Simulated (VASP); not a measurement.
Wanted: the native input for a VASP 6.6.1 run.

```
Task                   : single point
Functional             : PBE
Potentials or basis    : VASP PAW PBE potentials, release 64 (Mg, Te)
Cutoff                 : 600 eV
k mesh                 : 3 × 3 × 4
Occupations            : gaussian, width 0.2 eV
Spin                   : no spin polarisation
Dipole correction      : no
Further INCAR settings : ALGO = Normal; EDIFF = 1e-06; NBANDS = 20
```

The structure of Mg7Te lies in POSCAR:

```
Mg7Te
1.0
    9.0390014353      0.0000000000      0.0000000000
   -4.5195007177      7.8280048678      0.0000000000
    0.0000000000      0.0000000000      5.5256537895
Mg Te
7 1
Direct
    0.3351943623      0.0000000000      0.5000000000
    0.0000000000      0.3351943623      0.5000000000
    0.6648056377      0.6648056377      0.5000000000
    0.6648056377      0.0000000000      0.5000000000
    0.0000000000      0.6648056377      0.5000000000
    0.3351943623      0.3351943623      0.5000000000
    0.0000000000      0.0000000000      0.5000000000
    0.0000000000      0.0000000000      0.0000000000
```

The cell was generated, and may not be a known phase.

These files were run (other wordings do the same):

INCAR

```
  PREC = Accurate
  ENCUT = 600
  EDIFF = 1E-6
  ISMEAR = 0
  SIGMA = 0.2
  LREAL = F
  LASPH = T
  NELM = 120
  ALGO = Normal
  ISIF = 2
  LWAVE = F
  LCHARG = F
  GGA = PE
  NBANDS = 20
  GGA_COMPAT = F
```

KPOINTS

```
regular mesh
0
Gamma
  3 3 4
```

Potentials or basis: VASP PAW PBE potentials, release 64 (Mg, Te).

Run with:

```sh
$ cat potpaw_PBE.64/Mg/POTCAR potpaw_PBE.64/Te/POTCAR > POTCAR
$ mpirun -np 1 vasp_std > vasp.out
```

It gave:

```json
{
 "Pressure": "0.1 GPa",
 "Band gap on the k mesh": "zero (bands 10 and 11 overlap by 0.57 eV)"
}
```

Caveat: semilocal functionals underestimate gaps, and a narrow one can read as zero; spin-orbit coupling is left out, which moves the levels of the heavy elements.

Run time: 2.7 min on 1 thread of Intel Xeon 8481C, on a shared host, peak memory 0.57 GiB.
